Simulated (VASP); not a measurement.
# Fe (Fmmm) in VASP: single point with r2SCAN+U

Aim: the single point of Fe with r2SCAN+U.

Everything below comes from runs of VASP 6.6.1. Logs are shortened: lines on timing, memory, paths and dates and some standing lists are left out, and cuts for length are marked.

## Step 1: The cell of the first run

The structure is orthorhombic, space group Fmmm (No. 69). Conventional cell: a = 2.997 Å, b = 3.883 Å, c = 3.930 Å, α = 90.00°, β = 90.00°, γ = 90.00°. Fe (site symmetry mmm) has 14 Fe at 2.45 to 3.00 Å within 3.2 Å.

## Step 2: Single point, r2SCAN+U, collinear spin, ferromagnetic start

POSCAR reads:

```
Fe
1.0
    0.0000000000      1.9417396906      1.9651051623
    1.4984397099      0.0000000000      1.9651051623
    1.4984397099      1.9417396906      0.0000000000
Fe
1
Direct
    0.0000000000      0.0000000000      0.0000000000
```

INCAR.step1 reads:

```
SYSTEM = Fe
ALGO = Normal ; EDIFF = 1E-4
ENCUT = 520 ; GGA = PE
ISMEAR = -1 ; ISPIN = 2
LASPH = .TRUE. ; LCHARG = .FALSE.
LDAU = .TRUE. ; LDAUJ = 0
LDAUL = 2 ; LDAUTYPE = 2
LDAUU = 1.5 ; LMAXMIX = 4
LREAL = .FALSE. ; LWAVE = .TRUE.
MAGMOM = 3 ; NBANDS = 14
NELM = 150 ; PREC = Accurate
SIGMA = 0.1
```

INCAR.step2 reads:

```
SYSTEM = Fe
ALGO = Normal ; EDIFF = 1E-7
ENCUT = 520 ; ISIF = 2
ISMEAR = -1 ; ISPIN = 2
ISTART = 1 ; LASPH = .TRUE.
LCHARG = .FALSE. ; LDAU = .TRUE.
LDAUJ = 0 ; LDAUL = 2
LDAUPRINT = 1 ; LDAUTYPE = 2
LDAUU = 1.5 ; LMAXMIX = 4
LMIXTAU = .TRUE. ; LORBIT = 11
LREAL = .FALSE. ; LWAVE = .FALSE.
MAGMOM = 3 ; METAGGA = R2SCAN
NBANDS = 14 ; NELM = 150
PREC = Accurate ; SIGMA = 0.1
```

KPOINTS reads:

```
k-points
0
G
  14 14 14
  0 0 0
```

Potentials or basis: VASP PAW PBE potentials, release 64 (Fe).

Launch:

```console
> cat potpaw_PBE.64/Fe/POTCAR > POTCAR
> cp INCAR.step1 INCAR
> mpirun -np 1 vasp_std > vasp.out
> cp INCAR.step2 INCAR
> mpirun -np 1 vasp_std > vasp.out
```

OUTCAR:

```text
SYSTEM = Fe
   EDIFF = 1E-7
   ENCUT = 520
   ISIF = 2
   ISMEAR = -1
   ISPIN = 2
   ISTART = 1
   LASPH = .TRUE.
   LORBIT = 11
   LREAL = .FALSE.
   METAGGA = R2SCAN
   NELM = 150
   PREC = Accurate

 ion  position               nearest neighbor table
   1  0.000  0.000  0.000-

  LATTYP: Found a face centered orthorhombic cell.
 ALAT       =     2.9968794198
 B/A-ratio  =     1.2958410524
 C/A-ratio  =     1.3114342535

  Lattice vectors:

 A1 = (   0.0000000000,   1.9417396906,   1.9651051623)
 A2 = (   1.4984397099,   0.0000000000,   1.9651051623)
 A3 = (   1.4984397099,   1.9417396906,   0.0000000000)

Analysis of symmetry for initial positions (statically):
=====================================================================
 Subroutine PRICEL returns:
 Original cell was already a primitive cell.

 Routine SETGRP: Setting up the symmetry group for a
 face centered orthorhombic supercell.

 Subroutine GETGRP returns: Found  8 space group operations
 (whereof  8 operations were pure point group operations)
 out of a pool of  8 trial point group operations.

The static configuration has the point symmetry D_2h.

Analysis of symmetry for dynamics (positions and initial velocities):
=====================================================================
 Subroutine PRICEL returns:
 Original cell was already a primitive cell.

 Routine SETGRP: Setting up the symmetry group for a
 face centered orthorhombic supercell.

 Subroutine GETGRP returns: Found  8 space group operations
 (whereof  8 operations were pure point group operations)
 out of a pool of  8 trial point group operations.

The dynamic configuration has the point symmetry D_2h.

Analysis of structural, dynamic, and magnetic symmetry:
=====================================================================
 Subroutine PRICEL returns:
 Original cell was already a primitive cell.

 Routine SETGRP: Setting up the symmetry group for a
 face centered orthorhombic supercell.

 Subroutine GETGRP returns: Found  8 space group operations
 (whereof  8 operations were pure point group operations)
 out of a pool of  8 trial point group operations.

The overall configuration has the point symmetry D_2h.

 Subroutine INISYM returns: Found  8 space group operations
 (whereof  8 operations are pure point group operations),
 and found     1 'primitive' translations

----------------------------------------------------------------------------------------

                                     Primitive cell

  volume of cell :      11.4353

  direct lattice vectors                    reciprocal lattice vectors
     0.000000000  1.941739691  1.965105162    -0.333680426  0.257501045  0.254439309
     1.498439710  0.000000000  1.965105162     0.333680426 -0.257501045  0.254439309
     1.498439710  1.941739691  0.000000000     0.333680426  0.257501045 -0.254439309

  length of vectors
     2.762605894  2.471226388  2.452687218     0.492329947  0.492329947  0.492329947

  position of ions in fractional coordinates (direct lattice)
     0.000000000  0.000000000  0.000000000

  ion indices of the primitive-cell ions
   primitive index   ion index
                 1           1

----------------------------------------------------------------------------------------

 KPOINTS: k-points

Automatic generation of k-mesh.
 Grid dimensions read from file:
 generate k-points for:   14   14   14

 Generating k-lattice:

  Cartesian coordinates                     Fractional coordinates (reciprocal lattice)
    -0.023834316  0.018392932  0.018174236     0.071428571  0.000000000  0.000000000
     0.023834316 -0.018392932  0.018174236     0.000000000  0.071428571  0.000000000
     0.023834316  0.018392932 -0.018174236    -0.000000000 -0.000000000  0.071428571

  Length of vectors
     0.035166425  0.035166425  0.035166425

  Shift w.r.t. Gamma in fractional coordinates (k-lattice)
     0.000000000  0.000000000  0.000000000

 Subroutine IBZKPT returns following result:
 ===========================================

 Found    428 irreducible k-points:

 Following reciprocal coordinates:
            Coordinates               Weight
  0.000000  0.000000  0.000000      1.000000
  0.071429 -0.000000 -0.000000      8.000000
  0.142857  0.000000 -0.000000      8.000000
  0.214286  0.000000 -0.000000      8.000000
  0.285714  0.000000  0.000000      8.000000
  0.357143  0.000000 -0.000000      8.000000
[... 16 lines left out ...]
  0.214286  0.142857  0.000000      8.000000
  0.285714  0.142857  0.000000      8.000000
 [... further k-points ...]
   k-points           NKPTS =    428   k-points in BZ     NKDIM =    428   number of bands    NBANDS=     14
   number of dos      NEDOS =    301   number of ions     NIONS =      1
   total plane-waves  NPLWV =   7776
   dimension x,y,z NGX =    24 NGY =   18 NGZ =   18
   dimension x,y,z NGXF=    48 NGYF=   36 NGZF=   36
   ions per type =               1
   NGX,Y,Z   is equivalent  to a cutoff of  14.44, 12.11, 12.20 a.u.
   NGXF,Y,Z  is equivalent  to a cutoff of  28.89, 24.22, 24.40 a.u.
 SYSTEM =  Fe
   PREC   = accura    normal or accurate (medium, high low for compatibility)
   ISTART =      1    job   : 0-new  1-cont  2-samecut
   ICHARG =      0    charge: 1-file 2-atom 10-const
   ISPIN  =      2    spin polarized calculation?
   LNONCOLLINEAR =      F non collinear calculations
   LSORBIT =      F    spin-orbit coupling
   LASPH  =      T    aspherical Exc in radial PAW
   ENCUT  =  520.0 eV  38.22 Ry    6.18 a.u.   5.14  4.59  4.56*2*pi/ulx,y,z
   NELM   =    150;   NELMIN=  2; NELMDL=  0     # of ELM steps
   EDIFF  = 0.1E-06   stopping-criterion for ELM
   LREAL  =      F    real-space projection
   EDIFFG = 0.1E-05   stopping-criterion for IOM
   NSW    =      0    number of steps for IOM
   IBRION =     -1    ionic relax: 0-MD 1-quasi-New 2-CG
   NFREE  =      0    steps in history (QN), initial steepest desc. (CG)
   ISIF   =      2    stress and relaxation
   ISYM   =      2    0-nonsym 1-usesym 2-fastsym
   POTIM  = 0.5000    time-step for ionic-motion
   TEBEG  =    0.0;   TEEND  =   0.0 temperature during run
   PSTRESS=    0.0 pullay stress
   NELECT =       8.0000    total number of electrons
   NUPDOWN=      -1.0000    fix difference up-down
   EMIN   =  10.00;   EMAX   =-10.00  energy-range for DOS
   EFERMI =   0.00;   METHOD = LEGACY
   ISMEAR =    -1;   SIGMA  =   0.10  broadening in eV -4-tet -1-fermi 0-gaus
   EFERMI_NEDOS =   21; number of points for ismear=-14 and -15
   IALGO  =     38    algorithm
   IMIX   =      4    mixing-type and parameters
     AMIX     =   0.40;   BMIX     =  1.00
     AMIX_MAG =   1.60;   BMIX_MAG =  1.00
  volume/ion in A,a.u.               =      11.44        77.17
  Fermi-wavevector in a.u.,A,eV,Ry     =   1.453303  2.746344 28.736719  2.112089
  Thomas-Fermi vector in A             =   2.570585
   LORBIT       =     11    0 simple, 1 ext, 2 COOP (PROOUT), +10 PAW based schemes
 LDA+U is selected, type is set to LDAUTYPE =  2
   angular momentum for each species LDAUL =     2
   U (eV)           for each species LDAUU =   1.5
   J (eV)           for each species LDAUJ =   0.0
   METAGGA = R2SCAN    functional components
   LHFCALC =     F    Hartree Fock is set to
   AEXX    =    0.0000 exact exchange contribution
   IVDW    =     0    specifies the selected vdW correction
   LEPSILON=     F    determine dielectric tensor
   LRPA    =     F    only Hartree local field effects (RPA)
 spin polarized calculation
  energy-cutoff  :      520.00
  volume of cell :       11.44
 maximum number of plane-waves:       337
 NGX is ok and might be reduce to    24

atom =   1  type =  1  l = 2

 onsite density matrix

spin component  1

  0.9156  0.0000 -0.0000  0.0000 -0.0000
  0.0000  0.9263 -0.0000 -0.0000 -0.0000
 -0.0000 -0.0000  0.9228 -0.0000 -0.0048
  0.0000 -0.0000 -0.0000  0.9163  0.0000
 -0.0000 -0.0000 -0.0048  0.0000  0.9291

spin component  2

  0.4327 -0.0000 -0.0000  0.0000  0.0000
 -0.0000  0.2538  0.0000  0.0000 -0.0000
 -0.0000  0.0000  0.3013 -0.0000  0.0494
  0.0000  0.0000 -0.0000  0.3917  0.0000
  0.0000 -0.0000  0.0494  0.0000  0.2297

 occupancies and eigenvectors

  o =  0.2046  v =  0.0000  0.0000  0.0000  0.0000  0.0000 -0.0000  0.0000 -0.4544 -0.0000  0.8908      0.0000  0.0000  0.0000  0.0000  0.0000  0.0000  0.0000  0.0000  0.0000  0.0000
  o =  0.2538  v =  0.0000  0.0000  0.0000  0.0000  0.0000  0.0000  1.0000  0.0000 -0.0000 -0.0000      0.0000  0.0000  0.0000  0.0000  0.0000  0.0000  0.0000  0.0000  0.0000  0.0000
  o =  0.3265  v =  0.0000  0.0000  0.0000  0.0000  0.0000 -0.0000 -0.0000  0.8908  0.0000  0.4544      0.0000  0.0000  0.0000  0.0000  0.0000  0.0000  0.0000  0.0000  0.0000  0.0000
  o =  0.3917  v =  0.0000  0.0000  0.0000  0.0000  0.0000  0.0000 -0.0000  0.0000 -1.0000 -0.0000      0.0000  0.0000  0.0000  0.0000  0.0000  0.0000  0.0000  0.0000  0.0000  0.0000
  o =  0.4327  v =  0.0000  0.0000  0.0000  0.0000  0.0000  1.0000 -0.0000  0.0000  0.0000  0.0000      0.0000  0.0000  0.0000  0.0000  0.0000  0.0000  0.0000  0.0000  0.0000  0.0000
  o =  0.9156  v =  1.0000  0.0000  0.0000  0.0000  0.0000  0.0000  0.0000  0.0000  0.0000  0.0000      0.0000  0.0000  0.0000  0.0000  0.0000  0.0000  0.0000  0.0000  0.0000  0.0000
  o =  0.9163  v =  0.0000  0.0000  0.0000  1.0000  0.0000  0.0000  0.0000  0.0000  0.0000  0.0000      0.0000  0.0000  0.0000  0.0000  0.0000  0.0000  0.0000  0.0000  0.0000  0.0000
  o =  0.9202  v =  0.0000  0.0000  0.8806 -0.0000  0.4738  0.0000  0.0000  0.0000  0.0000  0.0000      0.0000  0.0000  0.0000  0.0000  0.0000  0.0000  0.0000  0.0000  0.0000  0.0000
  o =  0.9263  v =  0.0000 -1.0000  0.0000  0.0000 -0.0000  0.0000  0.0000  0.0000  0.0000  0.0000      0.0000  0.0000  0.0000  0.0000  0.0000  0.0000  0.0000  0.0000  0.0000  0.0000
  o =  0.9316  v =  0.0000  0.0000  0.4738  0.0000 -0.8806  0.0000  0.0000  0.0000  0.0000  0.0000      0.0000  0.0000  0.0000  0.0000  0.0000  0.0000  0.0000  0.0000  0.0000  0.0000

 number of electron       8.0000000 magnetization       2.7803991

 Free energy of the ion-electron system (eV)
  ---------------------------------------------------
  ext. energy  EPLUGINS =         0.00000000
  ---------------------------------------------------
  free energy    TOTEN  =       -13.24591103 eV

  energy without entropy =      -13.22105625  energy(sigma->0) =      -13.23348364

 E-fermi :   5.9387     XC(G=0): -14.1789

 val. band max:        5.9353936115   @ k =   0.4286   0.4286   0.0000
 cond. band min:       5.9420262361   @ k =   0.3571   0.0000   0.3571
 fundamental gap:      0.0066326246
 Fermi energy:         5.9386780883

 spin component 1

 k-point     1 :       0.0000    0.0000    0.0000
  band No.  band energies     occupation
      1      -2.8805      1.00000
      2       1.9023      1.00000
      3       1.9462      1.00000
      4       2.2096      1.00000
      5       3.0169      1.00000
      6       3.4030      1.00000
      7      30.6427      0.00000
      8      32.0958      0.00000
      9      32.3581      0.00000
     10      35.4437      0.00000
     11      36.4290      0.00000
     12      36.5167      0.00000
     13      36.9538      0.00000
     14      37.5762      0.00000
[... 787 lines left out ...]
 k-point    24 :       0.2857    0.1429    0.0000
  band No.  band energies     occupation
      1      -0.9541      1.00000
      2       5.2858      0.99854
      3       6.0243      0.29815
      4       7.8501      0.00000
      5       8.3854      0.00000
      6       9.1821      0.00000
      7      24.1522      0.00000
      8      25.9852      0.00000
      9      30.6203      0.00000
     10      32.0365      0.00000
     11      37.1019      0.00000
     12      39.2222      0.00000
     13      42.6999      0.00000
     14      45.1532      0.00000

 [... further k-points ...]

------------------------ aborting loop because EDIFF is reached ----------------------------------------

  FORCE on cell =-STRESS in cart. coord.  units (eV):
  Direction    XX          YY          ZZ          XY          YZ          ZX
  --------------------------------------------------------------------------------------
  -------------------------------------------------------------------------------------
  Total        0.7256882      0.9679127      0.9749534     -0.0000000      0.0000000      0.0000000
  in kB      101.6750900    135.6128084    136.5992699     -0.0000000      0.0000000      0.0000000
  external PRESSURE =     124.6290561 kB  Pullay stress =       0.0000000 kB

 VOLUME and BASIS-vectors are now :
 -----------------------------------------------------------------------------
  energy-cutoff  :      520.00
  volume of cell :       11.44
      direct lattice vectors                 reciprocal lattice vectors
     0.000000000  1.941739691  1.965105162    -0.333680426  0.257501045  0.254439309
     1.498439710  0.000000000  1.965105162     0.333680426 -0.257501045  0.254439309
     1.498439710  1.941739691  0.000000000     0.333680426  0.257501045 -0.254439309

 POSITION                                       TOTAL-FORCE (eV/Angst)
 -----------------------------------------------------------------------------------
      0.00000      0.00000      0.00000         0.000000      0.000000      0.000000
 -----------------------------------------------------------------------------------
    total drift:                                0.000000     -0.000000      0.000000

  FREE ENERGIE OF THE ION-ELECTRON SYSTEM (eV)
  ---------------------------------------------------
  free  energy   TOTEN  =       -13.2459110286 eV

  energy  without entropy=      -13.2210562511  energy(sigma->0) =      -13.23348364

 total charge

# of ion       s       p       d       tot
------------------------------------------
    1        0.498   0.581   6.193   7.272

 magnetization (x)

# of ion       s       p       d       tot
------------------------------------------
    1       -0.013  -0.128   3.004   2.863
```

Run time: 9.2 min. Hardware: 1 thread of Intel Xeon Platinum 8259CL at 2.50GHz (Skylake/Cascade Lake), shared host; peak memory 0.23 GiB.

What came out:

```yaml
Free_energy: -13.2459 eV
Pressure: 12.5 GPa
Net_moment: 2.78 μB per cell
Site_moments: Fe +2.86 μB
Valence_electrons_inside_the_program's_atomic_spheres: Fe 7.27
```

Levels at points of the mesh, in eV from the Fermi level:
Spin up:
| k point | band 2 | band 3 | band 4 | band 5 | band 6 | band 7 | band 8 | band 9 |
| --- | --- | --- | --- | --- | --- | --- | --- | --- |
| (0.00, 0.00, 0.00) | -4.04 | -3.99 | -3.73 | -2.92 | -2.54 | 24.70 | 26.16 | 26.42 |
| (0.50, 0.00, 0.00) | -4.79 | -2.97 | -2.41 | -1.39 | 0.21 | 6.40 | 19.54 | 21.47 |
| (0.50, 0.50, 0.00) | -5.25 | -2.38 | -2.32 | -1.29 | 0.77 | 7.12 | 17.82 | 18.97 |
| (0.50, 0.00, 0.50) | -5.27 | -2.41 | -2.37 | -1.16 | 1.01 | 7.39 | 17.58 | 18.74 |
| (0.00, 0.50, 0.50) | -6.15 | -1.76 | -1.56 | -1.40 | 7.96 | 11.09 | 11.10 | 13.90 |
Spin down:
```
           k point  band 1  band 2  band 3  band 4  band 5  band 6  band 7
(0.00, 0.00, 0.00)   -9.45    0.05    0.32    1.07    2.46    3.36   24.10
(0.50, 0.00, 0.00)   -3.67   -0.71   -0.39    2.36    3.31    3.64    9.23
(0.50, 0.50, 0.00)   -3.49   -1.72    0.23    3.35    3.36    3.62   10.03
(0.50, 0.00, 0.50)   -3.41   -1.55    0.48    3.22    3.28    3.53   10.31
(0.00, 0.50, 0.50)   -2.64   -2.53    3.23    3.28    3.47    8.14   11.54
```

Eigenvalues of the final occupation matrices:
| site | spin | trace | eigenvalues |
| --- | --- | --- | --- |
| site 1 d | 1 | 4.61 | 0.92 0.92 0.92 0.93 0.93 |
| site 1 d | 2 | 1.61 | 0.20 0.25 0.33 0.39 0.43 |

Caveat: the cell stands under pressure; the PAW data sets were made with another functional, which shifts forces and pressure a little; the U is typed as a test and isn't derived for this compound. The state reached can hang on the start; a lower one may exist.
